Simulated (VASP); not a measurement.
# HfB2 (P6/mmm) in VASP: further runs

HfB2 is run at these levels: PBE; tasks: single point, relaxation of cell and atoms.

Program: VASP 6.6.1. These are calculated values, not measurements. Logs are shortened: lines on timing, memory, paths and dates and some standing lists are left out, and cuts for length are marked.

## Step 1: The cell of the first run

The structure is hexagonal, space group P6/mmm (No. 191). The conventional cell has a = 3.145 Å, b = 3.145 Å, c = 3.487 Å, α = 90.00°, β = 90.00°, γ = 120.00°. Hf (site symmetry 6/mmm) has 12 B at 2.52 Å and 6 Hf at 3.15 Å within 3.3 Å. Within 2.4 Å of B (site symmetry -6m2) lie 3 B at 1.82 Å.

## Step 2: Single point, PBE

The input, INCAR:

```
SYSTEM = HfB2
PREC     = Accurate       ! precision mode
ENCUT    = 520            ! plane-wave cutoff, eV
EDIFF    = 1E-6           ! SCF threshold, eV
ISMEAR   = 0              ! smearing method
SIGMA    = 0.1            ! smearing width, eV
LREAL    = .False.        ! projectors in reciprocal space
LASPH    = .True.         ! aspherical terms in the spheres
NELM     = 100            ! most SCF steps
ALGO     = Normal         ! electronic algorithm
ISIF     = 2              ! what is computed and relaxed
LWAVE    = .False.        ! write WAVECAR
LCHARG   = .False.        ! write CHGCAR
GGA      = PE             ! functional
NBANDS   = 15             ! bands
```

The input, KPOINTS:

```
Automatic mesh
0
Gamma
  15 15 12
  0 0 0
```

The input, POSCAR:

```
HfB2
1.0
    3.1451685378      0.0000000000      0.0000000000
   -1.5725842689      2.7237958529      0.0000000000
    0.0000000000      0.0000000000      3.4870323116
Hf B
1 2
Direct
    0.0000000000      0.0000000000      0.0000000000
    0.3333333333      0.6666666667      0.5000000000
    0.6666666667      0.3333333333      0.5000000000
```

Potentials or basis: VASP PAW PBE potentials, release 64 (Hf_pv, B).

Run with:

```console
> cat potpaw_PBE.64/Hf_pv/POTCAR potpaw_PBE.64/B/POTCAR > POTCAR
> mpirun -np 1 vasp_std > vasp.out
```

OUTCAR:

```text
SYSTEM = HfB2
   PREC = Accurate
   ENCUT = 520
   EDIFF = 1E-6
   ISMEAR = 0
   LREAL = .False.
   LASPH = .True.
   NELM = 100
   ISIF = 2
   GGA = PE

 ion  position               nearest neighbor table
   1  0.000  0.000  0.000-   2 2.52   3 2.52   2 2.52   3 2.52   2 2.52   2 2.52   3 2.52   3 2.52
                             3 2.52   3 2.52   2 2.52   2 2.52
   2  0.333  0.667  0.500-   3 1.82   3 1.82   3 1.82   1 2.52   1 2.52   1 2.52   1 2.52   1 2.52
                             1 2.52
   3  0.667  0.333  0.500-   2 1.82   2 1.82   2 1.82   1 2.52   1 2.52   1 2.52   1 2.52   1 2.52
                             1 2.52

  LATTYP: Found a hexagonal cell.
 ALAT       =     3.1451685378
 C/A-ratio  =     1.1086948981

  Lattice vectors:

 A1 = (   3.1451685378,   0.0000000000,   0.0000000000)
 A2 = (  -1.5725842689,   2.7237958529,   0.0000000000)
 A3 = (   0.0000000000,   0.0000000000,   3.4870323116)

Analysis of symmetry for initial positions (statically):
=====================================================================
 Subroutine PRICEL returns:
 Original cell was already a primitive cell.

 Routine SETGRP: Setting up the symmetry group for a
 hexagonal supercell.

 Subroutine GETGRP returns: Found 24 space group operations
 (whereof 24 operations were pure point group operations)
 out of a pool of 24 trial point group operations.

The static configuration has the point symmetry D_6h.

Analysis of symmetry for dynamics (positions and initial velocities):
=====================================================================
 Subroutine PRICEL returns:
 Original cell was already a primitive cell.

 Routine SETGRP: Setting up the symmetry group for a
 hexagonal supercell.

 Subroutine GETGRP returns: Found 24 space group operations
 (whereof 24 operations were pure point group operations)
 out of a pool of 24 trial point group operations.

The dynamic configuration has the point symmetry D_6h.

 Subroutine INISYM returns: Found 24 space group operations
 (whereof 24 operations are pure point group operations),
 and found     1 'primitive' translations

----------------------------------------------------------------------------------------

                                     Primitive cell

  volume of cell :      29.8727

  direct lattice vectors                    reciprocal lattice vectors
     3.145168538  0.000000000  0.000000000     0.317947985  0.183567355  0.000000000
    -1.572584269  2.723795853  0.000000000     0.000000000  0.367134710  0.000000000
     0.000000000  0.000000000  3.487032312     0.000000000  0.000000000  0.286776809

  length of vectors
     3.145168538  3.145168538  3.487032312     0.367134710  0.367134710  0.286776809

  position of ions in fractional coordinates (direct lattice)
     0.000000000  0.000000000  0.000000000
     0.333333333  0.666666667  0.500000000
     0.666666667  0.333333333  0.500000000

  ion indices of the primitive-cell ions
   primitive index   ion index
                 1           1
                 2           2
                 3           3

----------------------------------------------------------------------------------------

 KPOINTS: Automatic mesh

Automatic generation of k-mesh.
 Grid dimensions read from file:
 generate k-points for:   15   15   12

 Generating k-lattice:

  Cartesian coordinates                     Fractional coordinates (reciprocal lattice)
     0.021196532  0.012237824  0.000000000     0.066666667  0.000000000  0.000000000
     0.000000000  0.024475647  0.000000000     0.000000000  0.066666667  0.000000000
     0.000000000  0.000000000  0.023898067     0.000000000  0.000000000  0.083333333

  Length of vectors
     0.024475647  0.024475647  0.023898067

  Shift w.r.t. Gamma in fractional coordinates (k-lattice)
     0.000000000  0.000000000  0.000000000

 Subroutine IBZKPT returns following result:
 ===========================================

 Found    189 irreducible k-points:

 Following reciprocal coordinates:
            Coordinates               Weight
  0.000000  0.000000  0.000000      1.000000
  0.066667  0.000000  0.000000      6.000000
  0.133333  0.000000  0.000000      6.000000
  0.200000  0.000000  0.000000      6.000000
  0.266667  0.000000  0.000000      6.000000
  0.333333  0.000000  0.000000      6.000000
[... 16 lines left out ...]
  0.333333  0.200000  0.000000     12.000000
  0.400000  0.200000  0.000000      6.000000
 [... further k-points ...]
   k-points           NKPTS =    189   k-points in BZ     NKDIM =    189   number of bands    NBANDS=     15
   number of dos      NEDOS =    301   number of ions     NIONS =      3
   total plane-waves  NPLWV =  16128
   dimension x,y,z NGX =    24 NGY =   24 NGZ =   28
   dimension x,y,z NGXF=    48 NGYF=   48 NGZF=   56
   ions per type =               1   2
   NGX,Y,Z   is equivalent  to a cutoff of  12.69, 12.69, 13.35 a.u.
   NGXF,Y,Z  is equivalent  to a cutoff of  25.37, 25.37, 26.70 a.u.
 SYSTEM =  HfB2
   PREC   = accura    normal or accurate (medium, high low for compatibility)
   ISTART =      0    job   : 0-new  1-cont  2-samecut
   ICHARG =      2    charge: 1-file 2-atom 10-const
   ISPIN  =      1    spin polarized calculation?
   LNONCOLLINEAR =      F non collinear calculations
   LSORBIT =      F    spin-orbit coupling
   LASPH  =      T    aspherical Exc in radial PAW
   ENCUT  =  520.0 eV  38.22 Ry    6.18 a.u.   5.85  5.85  6.48*2*pi/ulx,y,z
   NELM   =    100;   NELMIN=  2; NELMDL= -5     # of ELM steps
   EDIFF  = 0.1E-05   stopping-criterion for ELM
   LREAL  =      F    real-space projection
   EDIFFG = 0.1E-04   stopping-criterion for IOM
   NSW    =      0    number of steps for IOM
   IBRION =     -1    ionic relax: 0-MD 1-quasi-New 2-CG
   NFREE  =      0    steps in history (QN), initial steepest desc. (CG)
   ISIF   =      2    stress and relaxation
   ISYM   =      2    0-nonsym 1-usesym 2-fastsym
   POTIM  = 0.5000    time-step for ionic-motion
   TEBEG  =    0.0;   TEEND  =   0.0 temperature during run
   PSTRESS=    0.0 pullay stress
   NELECT =      16.0000    total number of electrons
   NUPDOWN=      -1.0000    fix difference up-down
   EMIN   =  10.00;   EMAX   =-10.00  energy-range for DOS
   EFERMI =   0.00;   METHOD = LEGACY
   ISMEAR =     0;   SIGMA  =   0.10  broadening in eV -4-tet -1-fermi 0-gaus
   EFERMI_NEDOS =   21; number of points for ismear=-14 and -15
   IALGO  =     38    algorithm
   IMIX   =      4    mixing-type and parameters
     AMIX     =   0.40;   BMIX     =  1.00
     AMIX_MAG =   1.60;   BMIX_MAG =  1.00
  volume/ion in A,a.u.               =       9.96        67.20
  Fermi-wavevector in a.u.,A,eV,Ry     =   1.329505  2.512400 24.049438  1.767584
  Thomas-Fermi vector in A             =   2.458662
   LORBIT       =      0    0 simple, 1 ext, 2 COOP (PROOUT), +10 PAW based schemes
   GGA     = PE    functional components
   LHFCALC =     F    Hartree Fock is set to
   AEXX    =    0.0000 exact exchange contribution
   IVDW    =     0    specifies the selected vdW correction
   LEPSILON=     F    determine dielectric tensor
   LRPA    =     F    only Hartree local field effects (RPA)
 non-spin polarized calculation
 Gauss-broadening in eV      SIGMA  =   0.10
  energy-cutoff  :      520.00
  volume of cell :       29.87
 maximum number of plane-waves:       820
 NGX is ok and might be reduce to    24
   NGX = 11   NGY = 11   NGZ = 13

 number of electron      15.9999997 magnetization

 Free energy of the ion-electron system (eV)
  ---------------------------------------------------
  ext. energy  EPLUGINS =         0.00000000
  ---------------------------------------------------
  free energy    TOTEN  =       -26.40173277 eV

  energy without entropy =      -26.40061470  energy(sigma->0) =      -26.40117373

 E-fermi :   7.6566     XC(G=0): -12.5718

 val. band max:        7.6108897629   @ k =   0.4000   0.1333   0.0000
 cond. band min:       7.6736637607   @ k =   0.0667   0.0667   0.4167
 fundamental gap:      0.0627739978
 Fermi energy:         7.6566130918

 k-point     1 :       0.0000    0.0000    0.0000
  band No.  band energies     occupation
      1     -23.0242      2.00000
      2     -22.5316      2.00000
      3     -22.5316      2.00000
      4      -6.0955      2.00000
      5       4.6369      2.00000
      6       4.7446      2.00000
      7       4.7446      2.00000
      8       4.8423      2.00000
      9      11.6282      0.00000
     10      11.6282      0.00000
     11      12.2579      0.00000
     12      12.2579      0.00000
     13      12.5882      0.00000
     14      12.5994      0.00000
     15      12.5994      0.00000

 k-point     2 :       0.0667    0.0000    0.0000
  band No.  band energies     occupation
      1     -23.0186      2.00000
      2     -22.5661      2.00000
      3     -22.5392      2.00000
      4      -5.9996      2.00000
      5       4.4640      2.00000
      6       4.7353      2.00000
      7       4.7388      2.00000
      8       4.7589      2.00000
      9      11.4078      0.00000
     10      11.5604      0.00000
     11      11.7087      0.00000
     12      11.7542      0.00000
     13      12.9239      0.00000
     14      13.2388      0.00000
     15      13.4279      0.00000

 k-point     3 :       0.1333    0.0000    0.0000
  band No.  band energies     occupation
      1     -23.0028      2.00000
      2     -22.6624      2.00000
      3     -22.5607      2.00000
      4      -5.7187      2.00000
      5       3.7511      2.00000
      6       4.5425      2.00000
      7       4.7097      2.00000
      8       4.9927      2.00000
      9      10.4445      0.00000
     10      11.3434      0.00000
     11      11.3764      0.00000
     12      11.9663      0.00000
     13      13.4303      0.00000
     14      14.0937      0.00000
     15      14.6289      0.00000
[... 343 lines left out ...]
 k-point    23 :       0.3333    0.2000    0.0000
  band No.  band energies     occupation
      1     -23.1760      2.00000
      2     -22.8883      2.00000
      3     -22.8547      2.00000
      4      -2.2126      2.00000
      5      -0.3616      2.00000
      6       1.6676      2.00000
      7       4.0252      2.00000
      8       6.7902      2.00000
      9       7.4319      1.99852
     10       9.8928      0.00000
     11      12.9313      0.00000
     12      14.5027      0.00000
     13      15.9126      0.00000
     14      17.3270      0.00000
     15      17.6446      0.00000

 k-point    24 :       0.4000    0.2000    0.0000
  band No.  band energies     occupation
      1     -23.1900      2.00000
      2     -22.8837      2.00000
      3     -22.8720      2.00000
      4      -1.4414      2.00000
      5      -1.1514      2.00000
      6       1.5604      2.00000
      7       4.0699      2.00000
      8       6.5705      2.00000
      9       7.3912      1.99983
     10      10.5863      0.00000
     11      12.2336      0.00000
     12      14.4715      0.00000
     13      16.4287      0.00000
     14      17.6113      0.00000
     15      17.9849      0.00000

 [... further k-points ...]
[... 5 lines left out ...]
  --------------------------------------------------------------------------------------
  -------------------------------------------------------------------------------------
  Total       -0.0888557     -0.0888557     -0.0285577      0.0000000      0.0000000      0.0000000
  in kB       -4.7656409     -4.7656409     -1.5316472      0.0000000      0.0000000      0.0000000
  external PRESSURE =      -3.6876430 kB  Pullay stress =       0.0000000 kB

 VOLUME and BASIS-vectors are now :
 -----------------------------------------------------------------------------
  energy-cutoff  :      520.00
  volume of cell :       29.87
      direct lattice vectors                 reciprocal lattice vectors
     3.145168538  0.000000000  0.000000000     0.317947985  0.183567355  0.000000000
    -1.572584269  2.723795853  0.000000000     0.000000000  0.367134710  0.000000000
     0.000000000  0.000000000  3.487032312     0.000000000  0.000000000  0.286776809

 POSITION                                       TOTAL-FORCE (eV/Angst)
 -----------------------------------------------------------------------------------
      0.00000      0.00000      0.00000         0.000000      0.000000      0.000000
     -0.00000      1.81586      1.74352        -0.000000      0.000000      0.000000
      1.57258      0.90793      1.74352        -0.000000      0.000000     -0.000000
 -----------------------------------------------------------------------------------
    total drift:                               -0.000000      0.000000      0.000000

  FREE ENERGIE OF THE ION-ELECTRON SYSTEM (eV)
  ---------------------------------------------------
  free  energy   TOTEN  =       -26.4017327687 eV

  energy  without entropy=      -26.4006146993  energy(sigma->0) =      -26.40117373
```

Wall time 31 s (1 thread of Intel Xeon Platinum 8488C (Sapphire Rapids), shared host); peak memory 0.21 GiB.

What came out:

| Quantity | Value |
| --- | --- |
| Free energy | -26.4017 eV |
| Pressure | -0.4 GPa |
| Band gap on the k mesh | zero (band 8 reaches 8.42 eV, above the bottom of band 9 at 7.39 eV) |

Caveat: spin-orbit coupling is left out, which moves the levels of the heavy elements.

(Continued in part 2 of 2.)
